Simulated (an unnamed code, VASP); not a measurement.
Two plane-wave programs on Ni

INCAR

```
SYSTEM = Ni
  PREC = Accurate
  ENCUT = 520
  EDIFF = 1E-6
  ISMEAR = 0
  SIGMA = 0.1
  LREAL = .False.
  LASPH = .True.
  NELM = 150
  ALGO = Normal
  ISIF = 2
  LWAVE = .False.
  LCHARG = .True.
  ISPIN = 2
  MAGMOM = 0.8 0.8
  LORBIT = 11
  LMAXMIX = 4
  GGA = PE
  LELF = .True.
  LVHAR = .True.
  NBANDS = 21
```

File KPOINTS:

```
Automatic mesh
0
Gamma
  13 13 13
  0 0 0
```

The input POSCAR:

```
Ni
1.0
    3.5170000000      1.7585000000      1.7585000000
    1.7585000000      3.5170000000      1.7585000000
    1.7585000000      1.7585000000      3.5170000000
Ni
2
Direct
    0.0000000000      0.0000000000      0.0000000000
    0.5000000000      0.5000000000      0.5000000000
```

Input for the unnamed code:

```yaml
crystal:
  lattice:
    - [3.517, 1.7585, 1.7585]
    - [1.7585, 3.517, 1.7585]
    - [1.7585, 1.7585, 3.517]
  atoms:
    - { symbol: Ni, position: [0.0, 0.0, 0.0], spin: 0.8 }
    - { symbol: Ni, position: [0.5, 0.5, 0.5], spin: 0.8 }
magnetization:
  spin_polarized: true
hamiltonian:
  xc: pbe
  pseudopotentials: { kind: paw }
basis:
  ecutwfc: 420
kpoints:
  mp_grid: { grid: [13, 13, 13] }
scf:
  occupations: { method: gaussian, width: 0.1 }
  lower_state_search: "off"
output:
  forces: true
  stress: true
```

Change from the starting cell: moments ++ scaled by 0.4, plain SCF.

Alike in both runs: task single point; functional PBE; k mesh 13 × 13 × 13; occupations gaussian, width 0.1 eV; collinear spin.

```csv
,VASP,unnamed code
version,VASP 6.6.1,unnamed code
potentials or method,"VASP PAW PBE potentials, release 64 (Ni)","PAW, plane waves, scalar-relativistic"
plane-wave cutoff (eV),520,420
valence electrons in the cell,20,36
```

```csv
,VASP,unnamed code,unnamed code less VASP
pressure (GPa),0.0,0.2,+0.18
"traceless stress, the component that is largest in VASP (GPa)",0.06,0.08,+0.014
net moment per atom (μB),0.63,0.64,+0.013
size of the moment on the site where the two differ most (μB),0.64,0.68,+0.039
```

Site moments also hang on the region over which each program counts them. With one functional, cell and mesh, what is left measures potentials, basis and numerics. VASP's potentials hold 20 valence electrons a cell and the unnamed code's 36, so a difference there can come from the potentials and not from the codes.
